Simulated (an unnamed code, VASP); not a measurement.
PbAu6O8: VASP beside the unnamed code

```
Pb Au O
1.0
     0.00000    4.52644    4.52644
     4.52644    0.00000    4.52644
     4.52644    4.52644    0.00000
Pb Au O
1 6 8
Direct
  0.00000 0.00000 0.00000
  0.50000 0.00000 0.00000
  0.50000 0.00000 0.50000
  0.00000 0.50000 0.50000
  0.00000 0.50000 0.00000
  0.50000 0.50000 0.00000
  0.00000 0.00000 0.50000
  0.25000 0.25000 0.25000
  0.75000 0.75000 0.75000
  0.74800 0.25200 0.25200
  0.25200 0.74800 0.25200
  0.25200 0.74800 0.74800
  0.74800 0.25200 0.74800
  0.25200 0.25200 0.74800
  0.74800 0.74800 0.25200
```

Alike in both runs: task single point; functional PBE; k mesh 7 × 7 × 7; no spin polarisation.

```csv
,VASP,unnamed code
version,VASP 6.6.1,unnamed code
potentials or method,"VASP PAW PBE potentials, release 64 (Pb_d, Au, O), cutoff 600 eV",PAW plane waves
occupations,"fermi-dirac, width 0.1 eV",fermi-dirac
valence electrons in the cell,128,176
```

|  | VASP | unnamed code | unnamed code less VASP |
| --- | --- | --- | --- |
| pressure (GPa) | 22.6 | 22.8 | +0.22 |
| rms of the force components (eV/Å) | 0.183 | 0.189 | +0.0057 |

Atom by atom the forces differ by 0.006 eV/Å (rms over components). VASP's potentials hold 128 valence electrons a cell and the unnamed code's 176, so a difference there can come from the potentials and not from the codes.

Spin-orbit coupling is off throughout.
